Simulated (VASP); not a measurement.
# K2Sm (P1) in VASP: relaxation of cell and atoms with PBE

Aim: the relaxation of cell and atoms of K2Sm with PBE.

Everything below comes from runs of VASP 6.6.1. Logs are shortened: lines on timing, memory, paths and dates and some standing lists are left out, and cuts for length are marked.

**1. The cell of the first run**

The typed cell holds 6 atoms: a = 3.734 Å, b = 6.993 Å, c = 12.014 Å, α = 90.76°, β = 89.36°, γ = 89.79°.

**2. Relaxation of cell and atoms, PBE**

The input, INCAR:

```
PREC     = Accurate       # precision mode
ENCUT    = 500            # plane-wave cutoff, eV
EDIFF    = 1E-7           # SCF threshold, eV
ISMEAR   = 0              # smearing method
SIGMA    = 0.2            # smearing width, eV
LREAL    = F              # projectors in reciprocal space
LASPH    = T              # aspherical terms in the spheres
NELM     = 200            # most SCF steps
ALGO     = Normal         # electronic algorithm
ISIF     = 3              # what is computed and relaxed
LWAVE    = F              # write WAVECAR
LCHARG   = F              # write CHGCAR
GGA      = PE             # functional
IBRION   = 2              # ionic algorithm
NSW      = 80             # ionic steps
EDIFFG   = -0.025         # ionic threshold
GGA_COMPAT= F            
NELMIN   = 4            
LMAXMIX  = 6              # l up to which the mixer works
```

The input, KPOINTS:

```
Automatic mesh
0
Gamma
  6 4 2
```

The input, POSCAR:

```
K2Sm
1.0
    0.0070812413      0.0209350732      3.7343371008
    6.9933202064     -0.0460306070      0.0131751025
   -0.0797273501     12.0136490981      0.0674651850
K Sm
4 2
Direct
    0.5191516493      1.0098187198      0.3264683144
    0.4590758033      0.4819945316      0.8331068108
    0.5173661351      0.5058626218      0.1544129570
    0.4995633022      0.9970627314      0.6719635081
    0.0118379511      0.9973610095      0.0089059203
    0.9930051590      0.5079003859      0.5051424895
```

Potentials or basis: VASP PAW PBE potentials, release 64 (K_sv, Sm_3), 4f in core.

Run with:

```
cat potpaw_PBE.64/K_sv/POTCAR potpaw_PBE.64/Sm_3/POTCAR > POTCAR
mpirun -np 1 vasp_std > vasp.out
```

OUTCAR:

```text
PREC = Accurate
   ENCUT = 500
   EDIFF = 1E-7
   ISMEAR = 0
   LREAL = F
   LASPH = T
   NELM = 200
   ISIF = 3
   GGA = PE
   IBRION = 2
   NSW = 80
   EDIFFG = -0.025
   NELMIN = 4

 ion  position               nearest neighbor table
   1  0.519  0.010  0.326-
   2  0.459  0.482  0.833-
   3  0.517  0.506  0.154-
   4  0.500  0.997  0.672-
   5  0.012  0.997  0.009-
   6  0.993  0.508  0.505-

  LATTYP: Found a triclinic cell.
 ALAT       =    13.8212937668
 B/A-ratio  =     0.5059934491
 C/A-ratio  =     0.2701919632
 COS(alpha) =     0.0037431534
 COS(beta)  =     0.0116370484
 COS(gamma) =     0.4945132392

  Lattice vectors:

 A1 = (  -6.9135928563, -11.9676184911,  -0.0806402875)
 A2 = (  -6.9933202064,   0.0460306070,  -0.0131751025)
 A3 = (  -0.0070812413,  -0.0209350732,  -3.7343371008)

Analysis of symmetry for initial positions (statically):
=====================================================================
 Subroutine PRICEL returns:
 Original cell was already a primitive cell.

 Routine SETGRP: Setting up the symmetry group for a
 triclinic supercell.

 Subroutine GETGRP returns: Found  1 space group operations
 (whereof  1 operations were pure point group operations)
 out of a pool of  2 trial point group operations.

The static configuration has the point symmetry C_1 .

Analysis of symmetry for dynamics (positions and initial velocities):
=====================================================================
 Subroutine PRICEL returns:
 Original cell was already a primitive cell.

 Routine SETGRP: Setting up the symmetry group for a
 triclinic supercell.

 Subroutine GETGRP returns: Found  1 space group operations
 (whereof  1 operations were pure point group operations)
 out of a pool of  2 trial point group operations.

The dynamic configuration has the point symmetry C_1 .

 Subroutine INISYM returns: Found  1 space group operations
 (whereof  1 operations are pure point group operations),
 and found     1 'primitive' translations

----------------------------------------------------------------------------------------

                                     Primitive cell

  volume of cell :     313.7167

  direct lattice vectors                    reciprocal lattice vectors
     0.007081241  0.020935073  3.734337101    -0.000514434 -0.001507271  0.267794570
     6.993320206 -0.046030607  0.013175103     0.143000373  0.000950560 -0.000276494
    -0.079727350 12.013649098  0.067465185     0.000548806  0.083244924 -0.000467720

  length of vectors
     3.734402496  6.993484104 12.014103073     0.267799306  0.143003800  0.083248047

  position of ions in fractional coordinates (direct lattice)
     0.519151649  0.009818720  0.326468314
     0.459075803  0.481994532  0.833106811
     0.517366135  0.505862622  0.154412957
     0.499563302  0.997062731  0.671963508
     0.011837951  0.997361009  0.008905920
     0.993005159  0.507900386  0.505142490

  ion indices of the primitive-cell ions
   primitive index   ion index
                 1           1
                 2           2
                 3           3
                 4           4
                 5           5
                 6           6

----------------------------------------------------------------------------------------

 KPOINTS: Automatic mesh

Automatic generation of k-mesh.
 Grid dimensions read from file:
 generate k-points for:    6    4    2

 Generating k-lattice:

  Cartesian coordinates                     Fractional coordinates (reciprocal lattice)
    -0.000085739 -0.000251212  0.044632428     0.166666667  0.000000000  0.000000000
     0.035750093  0.000237640 -0.000069123    -0.000000000  0.250000000 -0.000000000
     0.000274403  0.041622462 -0.000233860     0.000000000 -0.000000000  0.500000000

  Length of vectors
     0.044633218  0.035750950  0.041624024

  Shift w.r.t. Gamma in fractional coordinates (k-lattice)
     0.000000000  0.000000000  0.000000000

 Subroutine IBZKPT returns following result:
 ===========================================

 Found     28 irreducible k-points:

 Following reciprocal coordinates:
            Coordinates               Weight
  0.000000  0.000000  0.000000      1.000000
  0.166667  0.000000  0.000000      2.000000
  0.333333  0.000000  0.000000      2.000000
  0.500000  0.000000  0.000000      1.000000
 -0.000000  0.250000 -0.000000      2.000000
  0.166667  0.250000 -0.000000      2.000000
[... 16 lines left out ...]
 -0.333333  0.250000  0.500000      2.000000
 -0.166667  0.250000  0.500000      2.000000
 [... further k-points ...]
   k-points           NKPTS =     28   k-points in BZ     NKDIM =     28   number of bands    NBANDS=     34
   number of dos      NEDOS =    301   number of ions     NIONS =      6
   total plane-waves  NPLWV = 136080
   dimension x,y,z NGX =    28 NGY =   54 NGZ =   90
   dimension x,y,z NGXF=    56 NGYF=  108 NGZF=  180
   ions per type =               4   2
   NGX,Y,Z   is equivalent  to a cutoff of  12.46, 12.84, 12.45 a.u.
   NGXF,Y,Z  is equivalent  to a cutoff of  24.93, 25.67, 24.91 a.u.
 SYSTEM =  unknown system
   PREC   = accura    normal or accurate (medium, high low for compatibility)
   ISTART =      0    job   : 0-new  1-cont  2-samecut
   ICHARG =      2    charge: 1-file 2-atom 10-const
   ISPIN  =      1    spin polarized calculation?
   LNONCOLLINEAR =      F non collinear calculations
   LSORBIT =      F    spin-orbit coupling
   LASPH  =      T    aspherical Exc in radial PAW
   ENCUT  =  500.0 eV  36.75 Ry    6.06 a.u.   6.81 12.75 21.90*2*pi/ulx,y,z
   NELM   =    200;   NELMIN=  4; NELMDL= -5     # of ELM steps
   EDIFF  = 0.1E-06   stopping-criterion for ELM
   LREAL  =      F    real-space projection
   EDIFFG = -.3E-01   stopping-criterion for IOM
   NSW    =     80    number of steps for IOM
   IBRION =      2    ionic relax: 0-MD 1-quasi-New 2-CG
   NFREE  =      1    steps in history (QN), initial steepest desc. (CG)
   ISIF   =      3    stress and relaxation
   ISYM   =      2    0-nonsym 1-usesym 2-fastsym
   POTIM  = 0.5000    time-step for ionic-motion
   TEBEG  =    0.0;   TEEND  =   0.0 temperature during run
   PSTRESS=    0.0 pullay stress
   NELECT =      58.0000    total number of electrons
   NUPDOWN=      -1.0000    fix difference up-down
   EMIN   =  10.00;   EMAX   =-10.00  energy-range for DOS
   EFERMI =   0.00;   METHOD = LEGACY
   ISMEAR =     0;   SIGMA  =   0.20  broadening in eV -4-tet -1-fermi 0-gaus
   EFERMI_NEDOS =   21; number of points for ismear=-14 and -15
   IALGO  =     38    algorithm
   IMIX   =      4    mixing-type and parameters
     AMIX     =   0.40;   BMIX     =  1.00
     AMIX_MAG =   1.60;   BMIX_MAG =  1.00
  volume/ion in A,a.u.               =      52.29       352.84
  Fermi-wavevector in a.u.,A,eV,Ry     =   0.932620  1.762397 11.834089  0.869781
  Thomas-Fermi vector in A             =   2.059237
   LORBIT       =      0    0 simple, 1 ext, 2 COOP (PROOUT), +10 PAW based schemes
   GGA     = PE    functional components
   LHFCALC =     F    Hartree Fock is set to
   AEXX    =    0.0000 exact exchange contribution
   IVDW    =     0    specifies the selected vdW correction
   LEPSILON=     F    determine dielectric tensor
   LRPA    =     F    only Hartree local field effects (RPA)
 conjugate gradient relaxation of ions
 non-spin polarized calculation
 Gauss-broadening in eV      SIGMA  =   0.20
  energy-cutoff  :      500.00
  volume of cell :      313.72
 maximum number of plane-waves:      7988
   NGX = 13   NGY = 25   NGZ = 43

--------------------------------------- Ionic step        1  -------------------------------------------

 number of electron      57.9999999 magnetization

 Free energy of the ion-electron system (eV)
  ---------------------------------------------------
  ext. energy  EPLUGINS =         0.00000000
  ---------------------------------------------------
  free energy    TOTEN  =       -10.33938503 eV

  energy without entropy =      -10.13391664  energy(sigma->0) =      -10.23665084

------------------------ aborting loop because EDIFF is reached ----------------------------------------

  FORCE on cell =-STRESS in cart. coord.  units (eV):
  Direction    XX          YY          ZZ          XY          YZ          ZX
  --------------------------------------------------------------------------------------
  -------------------------------------------------------------------------------------
  Total       -0.2937506     -0.0516141     -0.2571820      0.1795728     -0.0666057     -0.0194520
  in kB       -1.5002087     -0.2635974     -1.3134500      0.9170930     -0.3401608     -0.0993428
  external PRESSURE =      -1.0257520 kB  Pullay stress =       0.0000000 kB
[... 101 lines left out ...]
  FREE ENERGIE OF THE ION-ELECTRON SYSTEM (eV)
  ---------------------------------------------------
  free  energy   TOTEN  =       -10.3572614591 eV

  energy  without entropy=      -10.1519990479  energy(sigma->0) =      -10.25463025

[... ionic steps 4 to 10 ...]

--------------------------------------- Ionic step       11  -------------------------------------------

 number of electron      57.9999997 magnetization

------------------------ aborting loop because EDIFF is reached ----------------------------------------

  FORCE on cell =-STRESS in cart. coord.  units (eV):
  Direction    XX          YY          ZZ          XY          YZ          ZX
  --------------------------------------------------------------------------------------
  -------------------------------------------------------------------------------------
  Total        0.0206149      0.0539818      0.0069556      0.0214479      0.0214450     -0.0011061
  in kB        0.1070525      0.2803261      0.0361205      0.1113784      0.1113634     -0.0057437
  external PRESSURE =       0.1411663 kB  Pullay stress =       0.0000000 kB
[... 65 lines left out ...]
  energy  without entropy=      -10.1756169658  energy(sigma->0) =      -10.27793481

--------------------------------------- Ionic step       13  -------------------------------------------

 number of electron      57.9999999 magnetization

 Free energy of the ion-electron system (eV)
  ---------------------------------------------------
  ext. energy  EPLUGINS =         0.00000000
  ---------------------------------------------------
  free energy    TOTEN  =       -10.38107656 eV

  energy without entropy =      -10.17593551  energy(sigma->0) =      -10.27850603

 E-fermi :   0.6958     XC(G=0):  -7.1014

 val. band max:        0.6681523532   @ k =   0.5000   0.5000   0.0000
 cond. band min:       0.7122370947   @ k =   0.5000   0.2500  -0.0000
 fundamental gap:      0.0440847415
 Fermi energy:         0.6957616320

 k-point     1 :       0.0000    0.0000    0.0000
  band No.  band energies     occupation
      1     -41.6048      2.00000
      2     -41.6010      2.00000
      3     -30.7409      2.00000
      4     -30.7337      2.00000
      5     -30.7298      2.00000
      6     -30.7229      2.00000
[... 877 lines left out ...]
     33       1.3671      0.00000
     34       1.3711      0.00000

 [... further k-points ...]

------------------------ aborting loop because EDIFF is reached ----------------------------------------

  FORCE on cell =-STRESS in cart. coord.  units (eV):
  Direction    XX          YY          ZZ          XY          YZ          ZX
  --------------------------------------------------------------------------------------
  -------------------------------------------------------------------------------------
  Total       -0.0865438     -0.0481837     -0.0465474      0.0342812      0.0011265     -0.0020736
  in kB       -0.4472907     -0.2490314     -0.2405746      0.1771781      0.0058223     -0.0107170
  external PRESSURE =      -0.3122989 kB  Pullay stress =       0.0000000 kB
[... 21 lines left out ...]
  FREE ENERGIE OF THE ION-ELECTRON SYSTEM (eV)
  ---------------------------------------------------
  free  energy   TOTEN  =       -10.3810765575 eV

  energy  without entropy=      -10.1759355084  energy(sigma->0) =      -10.27850603

 reached required accuracy - stopping structural energy minimisation
```

It took 28 min on 1 thread of Intel Xeon 6975P-C (Granite Rapids), shared host; peak memory 0.54 GiB.

Results:

* Free energy: -10.3811 eV
* Relaxed volume: 51.67 Å³/atom
* Relaxed cell: a = 3.719 Å, b = 6.940 Å, c = 12.013 Å, α = 90.19°, β = 90.00°, γ = 89.97°
* Space group after relaxing (to 0.1 Å): P1 (No. 1)
* Energy gained by relaxing: 6.9 meV/atom
* Ionic steps: 13
* Pressure after relaxing: 0.0 GPa
* Largest force after relaxing: 0.023 eV/Å
* Band gap on the k mesh: zero (bands 29 and 30 overlap by 0.78 eV)

Forces in eV/Å, atoms in the order of the input:
```
K   -0.014 -0.015 -0.010
K    0.010  0.004  0.016
K   -0.008 -0.003 -0.007
K    0.010 -0.004  0.004
Sm   0.007  0.009 -0.009
Sm  -0.006  0.010  0.006
```

Step by step:
| step | energy change (eV) | largest force (eV/Å) | pressure (GPa) | volume (Å³) |
| --- | --- | --- | --- | --- |
| 1 | 0.0000 | 0.1596 | -0.10 | 313.72 |
| 2 | -0.0057 | 0.1520 | -0.06 | 312.20 |
| 3 | -0.0179 | 0.1283 | 0.07 | 307.66 |
| 4 | -0.0188 | 0.0768 | 0.36 | 298.65 |
| 5 | -0.0224 | 0.1018 | 0.22 | 302.86 |
| 6 | -0.0284 | 0.0836 | 0.15 | 304.70 |
| 7 | -0.0365 | 0.0375 | -0.03 | 310.16 |
| 8 | -0.0365 | 0.0376 | -0.04 | 310.49 |
| 9 | -0.0383 | 0.0335 | -0.03 | 309.96 |
| 10 | -0.0403 | 0.0313 | 0.01 | 308.70 |
| 11 | -0.0403 | 0.0321 | 0.01 | 308.53 |
| 12 | -0.0409 | 0.0292 | 0.00 | 308.97 |
| 13 | -0.0417 | 0.0229 | -0.03 | 310.00 |

Final structure:
```cif
data_structure
_symmetry_space_group_name_H-M 'P 1'
_symmetry_Int_Tables_number 1
_cell_length_a 3.7185
_cell_length_b 6.9395
_cell_length_c 12.0132
_cell_angle_alpha 90.190
_cell_angle_beta 90.004
_cell_angle_gamma 89.971
_cell_volume 310.00
loop_
_atom_site_label
_atom_site_type_symbol
_atom_site_fract_x
_atom_site_fract_y
_atom_site_fract_z
_atom_site_occupancy
K1 K 0.51215 0.00431 0.33450 1
K2 K 0.46868 0.49620 0.83269 1
K3 K 0.51530 0.50264 0.16662 1
K4 K 0.50260 0.99691 0.66728 1
Sm1 Sm 0.00243 0.99833 0.99971 1
Sm2 Sm 0.99883 0.50160 0.49920 1
```

Levels at points of the mesh, in eV from the Fermi level:
```csv
k point,band 26,band 27,band 28,band 29,band 30,band 31,band 32,band 33,band 34
"(0.00, 0.00, 0.00)",-2.20,-1.16,-0.50,-0.45,0.19,0.20,0.35,0.66,0.77
"(0.50, 0.00, 0.00)",-0.32,-0.12,-0.12,-0.09,-0.06,0.32,0.71,0.71,1.19
"(0.00, 0.50, 0.00)",-2.24,-0.96,-0.95,-0.64,-0.64,0.25,0.26,0.62,0.62
"(0.50, 0.50, 0.00)",-0.35,-0.16,-0.16,-0.03,-0.03,0.95,0.95,1.25,1.25
"(0.00, 0.00, 0.50)",-2.66,-0.65,-0.65,-0.20,-0.19,0.35,0.35,0.57,0.58
"(0.50, 0.00, 0.50)",-0.33,-0.20,-0.19,-0.10,-0.10,0.79,0.81,0.81,0.83
"(0.00, 0.50, 0.50)",-2.20,-1.16,-1.16,-0.50,-0.49,0.35,0.35,0.66,0.66
"(0.50, 0.50, 0.50)",-0.41,-0.09,-0.09,-0.06,-0.05,1.19,1.19,1.23,1.24
```

Caveat: spin-orbit coupling is left out, which moves the levels of the heavy elements; the 4f electrons are frozen in the core, so they carry no moment and show no levels. Spin polarisation is off, so any magnetic state and its effect on volume and gap are missing.

The gap in the log of VASP goes by the Fermi energy; the results here count the filled bands.